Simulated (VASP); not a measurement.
# Si (a cell with a defect) in VASP: a series of runs

Si (a cell with a defect) is run at these levels: LDA; tasks: single point.

Program: VASP 6.6.1. These are calculated values, not measurements. Logs are shortened: lines on timing, memory, paths and dates and some standing lists are left out, and cuts for length are marked.

## (1) The cell of the first run

The cell holds a defect, 17 atoms: a = 7.679 Å, b = 7.679 Å, c = 7.679 Å, α = 60.00°, β = 60.00°, γ = 60.00°.

## (2) Single point, LDA

File INCAR:

```
PREC = Accurate
ENCUT = 520
EDIFF = 1E-6
ISMEAR = -1
SIGMA = 0.05
LREAL = Auto
LASPH = True
NELM = 60
ALGO = Normal
ISIF = 2
LWAVE = False
LCHARG = True
GGA = CA
LELF = True
LVHAR = True
NBANDS = 48
```

File KPOINTS:

```
regular mesh
0
Gamma
  2 2 2
```

File POSCAR:

```
Si
1.0
    0.0000000000      5.4300000000      5.4300000000
    5.4300000000      0.0000000000      5.4300000000
    5.4300000000      5.4300000000      0.0000000000
Si
17
Direct
    0.0680739411     -0.0226177716     -0.0228608656
    0.1271278085      0.1320421731      0.1309541436
   -0.0120437385      0.0075912523      0.5021146409
    0.1270035912      0.1322058011      0.6096417127
   -0.0126025783      0.5031723757      0.0066828729
    0.1269908840      0.6099310313      0.1314962247
   -0.0126517495      0.5033710866      0.5026992634
    0.0943299263      0.6358612339      0.6349658379
    0.5007221915      0.0174271639      0.0163741252
    0.6865348066      0.1054817680      0.1042506446
    0.5007017495      0.0172343462      0.4659827808
    0.6159327808      0.1384701657      0.6229574586
    0.5009679558      0.4674578269      0.0158132597
    0.6153920810      0.6242933702      0.1371127072
    0.4679058011      0.5116925414      0.5103140884
    0.6152932781      0.6242560773      0.6235875691
    0.4912265193      0.8381092081      0.8356379374
```

Potentials or basis: VASP PAW LDA potentials, release 64 (Si).

Run with:

```sh
$ cat potpaw_LDA.64/Si/POTCAR > POTCAR
$ mpirun -np 1 vasp_std > vasp.out
```

OUTCAR:

```text
PREC = Accurate
   ENCUT = 520
   EDIFF = 1E-6
   ISMEAR = -1
   LREAL = Auto
   LASPH = True
   NELM = 60
   ISIF = 2
   GGA = CA

 ion  position               nearest neighbor table
   1  0.068  0.977  0.977-   6 2.34   4 2.34   2 2.34  10 2.39  17 2.65
   2  0.127  0.132  0.131-   3 2.33   5 2.33   1 2.34   9 2.35
   3  0.988  0.008  0.502-   2 2.33   4 2.33  12 2.33   8 2.33
   4  0.127  0.132  0.610-   3 2.33   7 2.33   1 2.34  11 2.35
   5  0.987  0.503  0.007-   2 2.33   6 2.33  14 2.33   8 2.33
   6  0.127  0.610  0.131-   5 2.33   7 2.33   1 2.34  13 2.35
   7  0.987  0.503  0.503-   4 2.33   6 2.33  16 2.33   8 2.33
   8  0.094  0.636  0.635-   5 2.33   7 2.33   3 2.33  15 2.34
   9  0.501  0.017  0.016-  10 2.31   2 2.35  17 2.44  14 2.47  12 2.47
  10  0.687  0.105  0.104-  11 2.31   9 2.31  13 2.31   1 2.39
  11  0.501  0.017  0.466-  10 2.31   4 2.35  17 2.44  16 2.47  12 2.47
  12  0.616  0.138  0.623-   3 2.33  15 2.35  17 2.40   9 2.47  11 2.47
  13  0.501  0.467  0.016-  10 2.31   6 2.35  17 2.44  16 2.47  14 2.47
  14  0.615  0.624  0.137-   5 2.33  15 2.35  17 2.41  13 2.47   9 2.47
  15  0.468  0.512  0.510-   8 2.34  14 2.35  16 2.35  12 2.35
  16  0.615  0.624  0.624-   7 2.33  15 2.35  17 2.41  13 2.47  11 2.47
  17  0.491  0.838  0.836-  12 2.40  14 2.41  16 2.41   9 2.44  11 2.44  13 2.44   1 2.65

  LATTYP: Found a face centered cubic cell.
 ALAT       =    10.8600000000

  Lattice vectors:

 A1 = (   0.0000000000,   5.4300000000,   5.4300000000)
 A2 = (   5.4300000000,   0.0000000000,   5.4300000000)
 A3 = (   5.4300000000,   5.4300000000,   0.0000000000)

Analysis of symmetry for initial positions (statically):
=====================================================================
 Subroutine PRICEL returns:
 Original cell was already a primitive cell.

 Routine SETGRP: Setting up the symmetry group for a
 face centered cubic supercell.

 Subroutine GETGRP returns: Found  1 space group operations
 (whereof  1 operations were pure point group operations)
 out of a pool of 48 trial point group operations.

The static configuration has the point symmetry C_1 .

Analysis of symmetry for dynamics (positions and initial velocities):
=====================================================================
 Subroutine PRICEL returns:
 Original cell was already a primitive cell.

 Routine SETGRP: Setting up the symmetry group for a
 face centered cubic supercell.

 Subroutine GETGRP returns: Found  1 space group operations
 (whereof  1 operations were pure point group operations)
 out of a pool of 48 trial point group operations.

The dynamic configuration has the point symmetry C_1 .

 Subroutine INISYM returns: Found  1 space group operations
 (whereof  1 operations are pure point group operations),
 and found     1 'primitive' translations

----------------------------------------------------------------------------------------

                                     Primitive cell

  volume of cell :     320.2060

  direct lattice vectors                    reciprocal lattice vectors
     0.000000000  5.430000000  5.430000000    -0.092081031  0.092081031  0.092081031
     5.430000000  0.000000000  5.430000000     0.092081031 -0.092081031  0.092081031
     5.430000000  5.430000000  0.000000000     0.092081031  0.092081031 -0.092081031

  length of vectors
     7.679179644  7.679179644  7.679179644     0.159489025  0.159489025  0.159489025

  position of ions in fractional coordinates (direct lattice)
     0.068073941  0.977382228  0.977139134
     0.127127808  0.132042173  0.130954144
     0.987956262  0.007591252  0.502114641
     0.127003591  0.132205801  0.609641713
     0.987397422  0.503172376  0.006682873
     0.126990884  0.609931031  0.131496225
[... 9 lines left out ...]
     0.615293278  0.624256077  0.623587569
     0.491226519  0.838109208  0.835637937

  ion indices of the primitive-cell ions
   primitive index   ion index
                 1           1
                 2           2
                 3           3
                 4           4
                 5           5
                 6           6
[... 9 lines left out ...]
                16          16
                17          17

----------------------------------------------------------------------------------------

 KPOINTS: regular mesh

Automatic generation of k-mesh.
 Grid dimensions read from file:
 generate k-points for:    2    2    2

 Generating k-lattice:

  Cartesian coordinates                     Fractional coordinates (reciprocal lattice)
    -0.046040516  0.046040516  0.046040516     0.500000000  0.000000000  0.000000000
     0.046040516 -0.046040516  0.046040516     0.000000000  0.500000000  0.000000000
     0.046040516  0.046040516 -0.046040516     0.000000000  0.000000000  0.500000000

  Length of vectors
     0.079744512  0.079744512  0.079744512

  Shift w.r.t. Gamma in fractional coordinates (k-lattice)
     0.000000000  0.000000000  0.000000000

 Subroutine IBZKPT returns following result:
 ===========================================

 Found      8 irreducible k-points:

 Following reciprocal coordinates:
            Coordinates               Weight
  0.000000  0.000000  0.000000      1.000000
  0.500000  0.000000  0.000000      1.000000
  0.000000  0.500000  0.000000      1.000000
  0.000000  0.000000  0.500000      1.000000
  0.500000  0.500000  0.500000      1.000000
  0.500000  0.500000  0.000000      1.000000
  0.000000  0.500000  0.500000      1.000000
  0.500000  0.000000  0.500000      1.000000
   k-points           NKPTS =      8   k-points in BZ     NKDIM =      8   number of bands    NBANDS=     48
   number of dos      NEDOS =    301   number of ions     NIONS =     17
   total plane-waves  NPLWV = 216000
   dimension x,y,z NGX =    60 NGY =   60 NGZ =   60
   dimension x,y,z NGXF=   120 NGYF=  120 NGZF=  120
   ions per type =              17
   NGX,Y,Z   is equivalent  to a cutoff of  12.99, 12.99, 12.99 a.u.
   NGXF,Y,Z  is equivalent  to a cutoff of  25.98, 25.98, 25.98 a.u.
 SYSTEM =  unknown system
   PREC   = accura    normal or accurate (medium, high low for compatibility)
   ISTART =      0    job   : 0-new  1-cont  2-samecut
   ICHARG =      2    charge: 1-file 2-atom 10-const
   ISPIN  =      1    spin polarized calculation?
   LNONCOLLINEAR =      F non collinear calculations
   LSORBIT =      F    spin-orbit coupling
   LASPH  =      T    aspherical Exc in radial PAW
   ENCUT  =  520.0 eV  38.22 Ry    6.18 a.u.  14.28 14.28 14.28*2*pi/ulx,y,z
   NELM   =     60;   NELMIN=  2; NELMDL= -5     # of ELM steps
   EDIFF  = 0.1E-05   stopping-criterion for ELM
   LREAL  =      T    real-space projection
   EDIFFG = 0.1E-04   stopping-criterion for IOM
   NSW    =      0    number of steps for IOM
   IBRION =     -1    ionic relax: 0-MD 1-quasi-New 2-CG
   NFREE  =      0    steps in history (QN), initial steepest desc. (CG)
   ISIF   =      2    stress and relaxation
   ISYM   =      2    0-nonsym 1-usesym 2-fastsym
   POTIM  = 0.5000    time-step for ionic-motion
   TEBEG  =    0.0;   TEEND  =   0.0 temperature during run
   PSTRESS=    0.0 pullay stress
   NELECT =      68.0000    total number of electrons
   NUPDOWN=      -1.0000    fix difference up-down
   EMIN   =  10.00;   EMAX   =-10.00  energy-range for DOS
   EFERMI =   0.00;   METHOD = LEGACY
   ISMEAR =    -1;   SIGMA  =   0.05  broadening in eV -4-tet -1-fermi 0-gaus
   EFERMI_NEDOS =   21; number of points for ismear=-14 and -15
   IALGO  =     38    algorithm
   IMIX   =      4    mixing-type and parameters
     AMIX     =   0.40;   BMIX     =  1.00
     AMIX_MAG =   1.60;   BMIX_MAG =  1.00
  volume/ion in A,a.u.               =      18.84       127.11
  Fermi-wavevector in a.u.,A,eV,Ry     =   0.976715  1.845724 12.979587  0.953973
  Thomas-Fermi vector in A             =   2.107356
   LORBIT       =      0    0 simple, 1 ext, 2 COOP (PROOUT), +10 PAW based schemes
   GGA     = CA    functional components
   LHFCALC =     F    Hartree Fock is set to
   AEXX    =    0.0000 exact exchange contribution
   IVDW    =     0    specifies the selected vdW correction
   LEPSILON=     F    determine dielectric tensor
   LRPA    =     F    only Hartree local field effects (RPA)
 non-spin polarized calculation
  energy-cutoff  :      520.00
  volume of cell :      320.21
 maximum number of plane-waves:      8646
 NGX is ok and might be reduce to    60

 number of electron      68.0000000 magnetization

 Free energy of the ion-electron system (eV)
  ---------------------------------------------------
  ext. energy  EPLUGINS =         0.00000000
  ---------------------------------------------------
  free energy    TOTEN  =       -97.29672955 eV

  energy without entropy =      -97.23866502  energy(sigma->0) =      -97.26769729

 E-fermi :   6.6725     XC(G=0):  -9.8638

 val. band max:        6.6622315454   @ k =   0.5000   0.0000   0.5000
 cond. band min:       6.8334025673   @ k =   0.5000   0.5000   0.5000
 fundamental gap:      0.1711710220
 Fermi energy:         6.6724964859

 k-point     1 :       0.0000    0.0000    0.0000
  band No.  band energies     occupation
      1      -6.2889      2.00000
      2      -3.9232      2.00000
      3      -3.6627      2.00000
      4      -3.6607      2.00000
      5      -3.4326      2.00000
      6      -2.7305      2.00000
[... 38 lines left out ...]
     45       8.3830      0.00000
     46       8.7794      0.00000

 k-point     2 :       0.5000    0.0000    0.0000
  band No.  band energies     occupation
      1      -5.8992      2.00000
      2      -4.9153      2.00000
      3      -3.4725      2.00000
      4      -3.4405      2.00000
      5      -3.4381      2.00000
      6      -3.0401      2.00000
[... 38 lines left out ...]
     45       9.7359      0.00000
     46       9.9050      0.00000

 k-point     3 :       0.0000    0.5000    0.0000
  band No.  band energies     occupation
      1      -5.8335      2.00000
      2      -5.0350      2.00000
      3      -3.6559      2.00000
      4      -3.4685      2.00000
      5      -3.2492      2.00000
      6      -3.0403      2.00000
[... 38 lines left out ...]
     45       9.4788      0.00000
     46       9.9041      0.00000

 k-point     4 :       0.0000    0.0000    0.5000
  band No.  band energies     occupation
      1      -5.8335      2.00000
      2      -5.0345      2.00000
      3      -3.6570      2.00000
      4      -3.4682      2.00000
      5      -3.2500      2.00000
      6      -3.0411      2.00000
[... 38 lines left out ...]
     45       9.4754      0.00000
     46       9.9052      0.00000

 k-point     5 :       0.5000    0.5000    0.5000
  band No.  band energies     occupation
      1      -5.8333      2.00000
      2      -5.0353      2.00000
      3      -3.6574      2.00000
      4      -3.4667      2.00000
      5      -3.2503      2.00000
      6      -3.0403      2.00000
[... 38 lines left out ...]
     45       9.4732      0.00000
     46       9.9044      0.00000

 k-point     6 :       0.5000    0.5000    0.0000
  band No.  band energies     occupation
      1      -5.7068      2.00000
      2      -4.7497      2.00000
      3      -4.0940      2.00000
      4      -3.9137      2.00000
      5      -3.8411      2.00000
      6      -3.6679      2.00000
[... 38 lines left out ...]
     45      10.1471      0.00000
     46      10.3208      0.00000

 k-point     7 :       0.0000    0.5000    0.5000
  band No.  band energies     occupation
      1      -5.7062      2.00000
      2      -4.7520      2.00000
      3      -4.0946      2.00000
      4      -3.9123      2.00000
      5      -3.8399      2.00000
      6      -3.6678      2.00000
[... 38 lines left out ...]
     45      10.1513      0.00000
     46      10.3172      0.00000

 k-point     8 :       0.5000    0.0000    0.5000
  band No.  band energies     occupation
      1      -5.7065      2.00000
      2      -4.7509      2.00000
      3      -4.0946      2.00000
      4      -3.9132      2.00000
      5      -3.8397      2.00000
      6      -3.6682      2.00000
[... 38 lines left out ...]
     45      10.1523      0.00000
     46      10.3176      0.00000
 [bands above 46 left out]

------------------------ aborting loop because EDIFF is reached ----------------------------------------

  FORCE on cell =-STRESS in cart. coord.  units (eV):
  Direction    XX          YY          ZZ          XY          YZ          ZX
  --------------------------------------------------------------------------------------
  -------------------------------------------------------------------------------------
  Total        1.8758699      1.8786675      1.8618380      1.0061102     -0.9903070      0.9773997
  in kB        9.3860705      9.4000685      9.3158606      5.0341557     -4.9550831      4.8905002
  external PRESSURE =       9.3673332 kB  Pullay stress =       0.0000000 kB

 VOLUME and BASIS-vectors are now :
 -----------------------------------------------------------------------------
  energy-cutoff  :      520.00
  volume of cell :      320.21
      direct lattice vectors                 reciprocal lattice vectors
     0.000000000  5.430000000  5.430000000    -0.092081031  0.092081031  0.092081031
     5.430000000  0.000000000  5.430000000     0.092081031 -0.092081031  0.092081031
     5.430000000  5.430000000  0.000000000     0.092081031  0.092081031 -0.092081031

 POSITION                                       TOTAL-FORCE (eV/Angst)
 -----------------------------------------------------------------------------------
     10.61305      5.67551      5.67683         0.012907     -0.007457      0.006839
      1.42807      1.40138      1.40729         0.023381     -0.000089     -0.006845
      2.76770      8.09109      5.40582        -0.011988      0.016814     -0.023092
      4.02823      3.99998      1.40751        -0.001651     -0.018165     -0.003786
      2.76851      5.39786      8.09379        -0.013023     -0.017088      0.021482
      4.02595      1.40359      4.00149        -0.002129      0.005738     -0.005774
[... 9 lines left out ...]
      6.77579      6.72712      6.73075         0.018936      0.009413      0.023796
      9.08845      7.20487      7.21829        -0.003270     -0.004871     -0.030846
 -----------------------------------------------------------------------------------
    total drift:                               -0.004947      0.003039     -0.005054

  FREE ENERGIE OF THE ION-ELECTRON SYSTEM (eV)
  ---------------------------------------------------
  free  energy   TOTEN  =       -97.2967295546 eV

  energy  without entropy=      -97.2386650208  energy(sigma->0) =      -97.26769729
```

It took 85 s on 1 thread of Intel Xeon 6975P-C (Granite Rapids), shared host; peak memory 0.37 GiB.

Results:

```yaml
Free_energy: -97.2967 eV
Pressure: 0.9 GPa
Largest_force: 0.040 eV/Å
Band_gap_on_the_k_mesh: zero (bands 34 and 35 overlap by 0.04 eV)
```

Forces on the atoms (eV/Å):
```
Si   0.013 -0.007  0.007
Si   0.023  0.000 -0.007
Si  -0.012  0.017 -0.023
Si  -0.002 -0.018 -0.004
Si  -0.013 -0.017  0.021
Si  -0.002  0.006 -0.006
Si   0.015  0.014  0.018
Si  -0.010  0.008  0.013
Si   0.019  0.025  0.022
Si   0.006 -0.009 -0.006
Si  -0.023 -0.021  0.019
Si  -0.013  0.010 -0.017
Si  -0.015  0.019 -0.032
Si  -0.012 -0.021  0.018
Si   0.008 -0.007 -0.015
Si   0.019  0.009  0.024
Si  -0.003 -0.005 -0.031
```

Caveat: the k points lie up to 0.50 Å⁻¹ apart.

## (3) Single point, LDA

File INCAR:

```
ALGO = Normal
EDIFF = 1E-6
ENCUT = 520
ISIF = 2
ISMEAR = -1
LASPH = T
LCHARG = T
LELF = T
LREAL = Auto
LVHAR = T
LWAVE = F
NBANDS = 48
NELM = 60
PREC = Accurate
SIGMA = 0.05
```

File KPOINTS:

```
k-points
0
Gamma
  2 2 2
```

File POSCAR:

```
Si
1.0
    0.0000000000      5.4300000000      5.4300000000
    5.4300000000      0.0000000000      5.4300000000
    5.4300000000      5.4300000000      0.0000000000
Si
17
Direct
    0.0340614180     -0.0109179558     -0.0116566298
    0.1263996317      0.1296541436      0.1287707182
   -0.0073083794      0.0059085635      0.5006037753
    0.1264021179      0.1296481584      0.6150004604
   -0.0073743094      0.5015437385      0.0049371087
    0.1265229282      0.6157360037      0.1287614180
   -0.0073205341      0.5015837017      0.5007137201
    0.1052098527      0.6322446593      0.6312420810
    0.5047437385      0.0079800184      0.0071457643
    0.6627208103      0.1136018416      0.1119882136
    0.5047535912      0.0077966851      0.4804136280
    0.6209127072      0.1370493554      0.6210674033
    0.5048577348      0.4820569982      0.0065111418
    0.6208056169      0.6222973297      0.1357953039
    0.4786975138      0.5079562615      0.5066884899
    0.6208131676      0.6222472376      0.6211752302
    0.4253780847      0.8599093923      0.8575651934
```

Potentials or basis: VASP PAW LDA potentials, release 64 (Si).

Run with:

```sh
$ cat potpaw_LDA.64/Si/POTCAR > POTCAR
$ mpirun -np 1 vasp_std > vasp.out
```

Wall time 96 s (1 thread of Intel Xeon 6975P-C (Granite Rapids), shared host); peak memory 0.37 GiB.

It converged, with:

```yaml
Free_energy: -97.4740 eV
Pressure: 1.5 GPa
Largest_force: 0.289 eV/Å
Band_gap_on_the_k_mesh: zero (bands 34 and 35 overlap by 0.14 eV)
```

Forces on the atoms (eV/Å):
```
Si   0.082 -0.083 -0.084
Si  -0.025 -0.005 -0.002
Si  -0.025  0.028  0.017
Si   0.007  0.027  0.000
Si  -0.023  0.021  0.030
Si   0.005 -0.001  0.030
Si  -0.021  0.024  0.028
Si  -0.044  0.041  0.038
Si  -0.084 -0.008 -0.003
Si   0.062 -0.063 -0.060
Si   0.010  0.083 -0.004
Si  -0.023  0.022  0.021
Si   0.013 -0.013  0.082
Si  -0.022  0.026  0.025
Si  -0.039  0.039  0.037
Si  -0.028  0.023  0.028
Si   0.154 -0.160 -0.185
```

Stress tensor (GPa, compression positive):
```
 1.47  0.19  0.17
 0.19  1.47 -0.17
 0.17 -0.17  1.48
```

Levels at points of the mesh, in eV from the Fermi level:
```tsv
k point	band 30	band 31	band 32	band 33	band 34	band 35	band 36	band 37	band 38	band 39
(0.00, 0.00, 0.00)	-1.58	-0.79	-0.71	-0.71	-0.40	-0.10	-0.10	0.09	0.09	0.48
(0.50, 0.00, 0.00)	-1.47	-1.47	-1.30	-1.30	-0.32	0.45	0.46	1.04	1.04	1.22
(0.00, 0.50, 0.00)	-1.47	-1.36	-1.34	-1.17	-0.22	0.31	0.76	0.83	0.91	1.30
(0.00, 0.00, 0.50)	-1.47	-1.36	-1.35	-1.17	-0.22	0.32	0.77	0.83	0.91	1.30
(0.50, 0.50, 0.50)	-1.47	-1.37	-1.35	-1.17	-0.22	0.32	0.77	0.83	0.91	1.30
(0.50, 0.50, 0.00)	-1.94	-1.90	-1.76	-0.89	0.04	0.60	1.11	1.21	1.24	1.93
(0.00, 0.50, 0.50)	-1.94	-1.91	-1.76	-0.89	0.03	0.60	1.12	1.21	1.24	1.92
(0.50, 0.00, 0.50)	-1.94	-1.91	-1.76	-0.89	0.03	0.60	1.12	1.21	1.24	1.92
```

Caveat: the k points lie up to 0.50 Å⁻¹ apart.

The gap in the log of VASP goes by the Fermi energy; the results here count the filled bands.